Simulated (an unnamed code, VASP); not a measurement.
# HfC47 in VASP and in the unnamed code

```
Hf C
1.0
     3.70500   -2.13908   -6.79000
     3.70500   -2.13908    6.79000
    -7.41000   -4.27817    0.00000
Hf C
1 47
Direct
  0.15788 0.96857 0.06242
  0.50993 0.53266 0.01639
  0.68520 0.68426 0.84708
  0.17672 0.20278 0.84669
  0.33995 0.36877 0.68334
  0.85028 0.84981 0.68197
  0.00555 0.03282 0.51855
  0.50933 0.52609 0.51493
  0.67214 0.70018 0.35159
  0.16833 0.20209 0.35377
  0.34141 0.37169 0.18237
  0.83520 0.86379 0.18687
  0.72861 0.22780 0.98097
  0.24141 0.71276 0.98013
  0.39829 0.89150 0.81345
  0.89623 0.39132 0.81366
  0.06244 0.55936 0.64666
  0.56095 0.06237 0.64758
  0.72922 0.22811 0.48137
  0.22693 0.72965 0.48112
  0.40046 0.88942 0.31525
  0.89286 0.39652 0.31429
  0.06321 0.55778 0.14764
  0.56832 0.05650 0.14774
  0.18786 0.20874 0.01313
  0.67891 0.69179 0.01626
  0.86360 0.82406 0.84097
  0.34147 0.36961 0.84845
  0.51012 0.52817 0.68192
  0.01194 0.02620 0.68254
  0.17069 0.20416 0.52042
  0.67574 0.69391 0.51642
  0.83601 0.86652 0.35275
  0.33985 0.36419 0.34927
  0.50856 0.53775 0.18458
  0.00331 0.02872 0.19538
  0.56540 0.05889 0.98064
  0.06659 0.55371 0.98068
  0.23427 0.72144 0.81308
  0.72804 0.22841 0.81416
  0.89564 0.39310 0.64713
  0.39445 0.89520 0.64745
  0.56310 0.06100 0.48180
  0.05952 0.56328 0.48104
  0.22988 0.72596 0.31493
  0.72956 0.22838 0.31469
  0.89400 0.39504 0.14747
  0.41031 0.88103 0.14861
```

Alike in both runs: task single point; functional PBE; k mesh 2 × 2 × 2; occupations gaussian, width 0.05 eV; collinear spin.

```csv
,VASP,unnamed code
version,VASP 6.6.1,unnamed code
potentials or method,"VASP PAW PBE potentials, release 64 (Hf_pv, C)","scalar-relativistic, plane waves, PAW"
plane-wave cutoff (eV),520,420
valence electrons in the cell,198,214
```

The unnamed code gave:

- gap on the k mesh at the Fermi level (eV): 0.26
- rms of the force components (eV/Å): 0.013
- net moment per atom (μB): 0.00

Q: Estimate VASP's values.

A: gap on the k mesh at the Fermi level (eV): 0.26; rms of the force components (eV/Å): 0.017; net moment per atom (μB): 0.00.

Atom by atom the forces differ by 0.009 eV/Å (rms over components). VASP's potentials hold 198 valence electrons a cell and the unnamed code's 214, so a difference there can come from the potentials and not from the codes. The unnamed code's warnings: seeded moment not kept.

The k mesh is coarse, so the values compare programs but aren't converged. Neither program's run includes spin-orbit coupling.

Cost of the runs:

- unnamed code: 6.1 min of wall time on 4 threads of an Arm Neoverse N1, started by `dft run input.yaml --threads 4 --pin off --max-ram 10240MiB --backend cpu --events-out ev --progress --plain --runs-dir out`.

Each run was timed once on a shared host, so it is rough. A run may also have computed things that aren't shown. The unnamed code was a development build. These times show the scale of the cost.
